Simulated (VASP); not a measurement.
A run of VASP 6.6.1 is set up as follows.

The input INCAR:

```
SYSTEM = Si16C
ALGO     = Normal         ! electronic algorithm
EDIFF    = 1E-6           ! SCF threshold, eV
ENCUT    = 520            ! plane-wave cutoff, eV
GGA      = PE             ! functional
GGA_COMPAT= .False.      
ISIF     = 2              ! what is computed and relaxed
ISMEAR   = -1             ! smearing method
ISPIN    = 2              ! spin polarisation
LASPH    = .True.         ! aspherical terms in the spheres
LCHARG   = .False.        ! write CHGCAR
LORBIT   = 11             ! projections on sites
LREAL    = .False.        ! projectors in reciprocal space
LWAVE    = .False.        ! write WAVECAR
MAGMOM   = 0 0 0 0 0 0 0 0 0 0 0 0 0 0 0 0 0.06 ! initial moments
NBANDS   = 52             ! bands
NELM     = 200            ! most SCF steps
PREC     = Accurate       ! precision mode
SIGMA    = 0.02           ! smearing width, eV
```

KPOINTS

```
k-points
0
Gamma
  2 2 2
  0 0 0
```

The input POSCAR:

```
Si16C
1.0
    0.0000000000      5.4300000000      5.4300000000
    5.4300000000      0.0000000000      5.4300000000
    5.4300000000      5.4300000000      0.0000000000
Si C
16 1
Direct
   -0.0152578269      0.0206537753      0.0212983425
    0.0969060773      0.1523204420      0.1519705341
   -0.0224401473     -0.0019060773      0.5470073665
    0.1096040516      0.1326243094      0.6479281768
   -0.0224125230      0.5460220994     -0.0009760589
    0.1096316759      0.6471454880      0.1333149171
   -0.0275230203      0.4968047882      0.4974493554
    0.1948987109      0.5577163904      0.5585819521
    0.4709116022      0.0204327808      0.0210220994
    0.6108103131      0.1374953959      0.1380478821
    0.4827808471      0.0161878453      0.5115837937
    0.6094106814      0.1270165746      0.6477348066
    0.4828084715      0.5109300184      0.0167863720
    0.6094843462      0.6469797422      0.1276243094
    0.5440607735      0.4896224678      0.4901749540
    0.6034438306      0.6431675875      0.6438121547
    1.0470626151      0.7198250460      0.7207642726
```

Potentials or basis: VASP PAW PBE potentials, release 64 (Si, C).

The run is started by

```console
$ cat potpaw_PBE.64/Si/POTCAR potpaw_PBE.64/C/POTCAR > POTCAR
$ mpirun -np 1 vasp_std > vasp.out
```

(1) Predict the net moment.

(2) Estimate the site moments.

## Answers

(1) 0.25 μB per cell.

(2) Si +0.00, +0.01, -0.00 (each value once); C +0.06 μB.

Caveat: the k points lie up to 0.50 Å⁻¹ apart.

The PBE single point behind this (17 atoms in its input) took 7.7 min on one MPI rank of virtual AMD Turin. The host was shared with other jobs, which can slow a run.
